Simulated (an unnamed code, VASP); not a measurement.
**One calculation of AlAs, two programs**

INCAR

```
SYSTEM = AlAs
PREC = Accurate ; ENCUT = 450
EDIFF = 1E-7 ; ISMEAR = 0
SIGMA = 0.02 ; LREAL = .FALSE.
LASPH = .TRUE. ; NELM = 120
ALGO = Normal ; ISIF = 2
LWAVE = .FALSE. ; LCHARG = .FALSE.
GGA = PS ; IBRION = 2
NSW = 60 ; EDIFFG = -0.002
GGA_COMPAT = .FALSE. ; NELMIN = 4
```

The input KPOINTS:

```
regular mesh
0
G
  8 8 8
  0 0 0
```

Contents of POSCAR:

```
AlAs
1.0
   -0.0145656817      2.8233923791      2.8509932917
    2.8233923791     -0.0145656817      2.8509932917
    2.8088266974      2.8088266974      0.0000000000
Al As
1 1
Direct
   -0.0008164138     -0.0008164138      0.0008164138
    0.2508164138      0.2508164138      0.2491835862
```

Input for the unnamed code:

```yaml
crystal:
  lattice:
    - [-0.0145656817, 2.8233923791, 2.8509932917]
    - [2.8233923791, -0.0145656817, 2.8509932917]
    - [2.8088266974, 2.8088266974, 0.0]
  atoms:
    - { symbol: Al, position: [-0.0008164138, -0.0008164138, 0.0008164138] }
    - { symbol: As, position: [0.2508164138, 0.2508164138, 0.2491835862] }
basis:
  ecutwfc: 420
kpoints:
  mp_grid: { grid: [8, 8, 8] }
hamiltonian:
  xc: pbesol
  pseudopotentials: { kind: paw, paw: { folder: soft_1 } }
scf:
  occupations: { method: gaussian, width: 0.02 }
output:
  forces: true
  stress: true
  eigenvalues: true
relax:
  adjacent_minimum: "off"
  f_tol: 0.002
  max_steps: 40
```

Change from the starting cell: strained cell.

Alike in both runs: task relaxation of the atoms; functional PBEsol; k mesh 8 × 8 × 8; occupations gaussian, width 0.02 eV; no spin polarisation.

```csv
,VASP,unnamed code
version,VASP 6.6.1,unnamed code
potentials or method,"VASP PAW PBE potentials, release 64 (Al, As), cutoff 450 eV","scalar-relativistic, plane waves, PAW"
valence electrons in the cell,8,18
```

The unnamed code gave:

| Property | Result |
| --- | --- |
| gap on the k mesh at the Fermi level, each at its own relaxed structure (eV) | 1.26 |

Which values does VASP return?

gap on the k mesh at the Fermi level, each at its own relaxed structure (eV): 1.25.

VASP's potentials were made for PBE, not for PBEsol, and the unnamed code warns of the same on its side. VASP's potentials hold 8 valence electrons a cell and the unnamed code's 18, so a difference there can come from the potentials and not from the codes. The unnamed code's warnings: stress scf threshold loose.

Cost of the runs:

|  | unnamed code | VASP |
| --- | --- | --- |
| wall time | 3.5 s | not given |
| run on | 4 threads | 1 core |
| processor | Arm Neoverse V1 | Intel Xeon 6975P-C |
| launch command | `dft run input.yaml --threads 4 --pin off --max-ram 10240MiB --backend cpu --events-out ev --progress --plain --runs-dir out` | `mpirun -np 1 vasp_std > vasp.out` |

Each run was timed once on a host shared with other jobs, which can slow it. The unnamed code's time covers its whole relaxation, of 2 steps. The unnamed code was a development build.
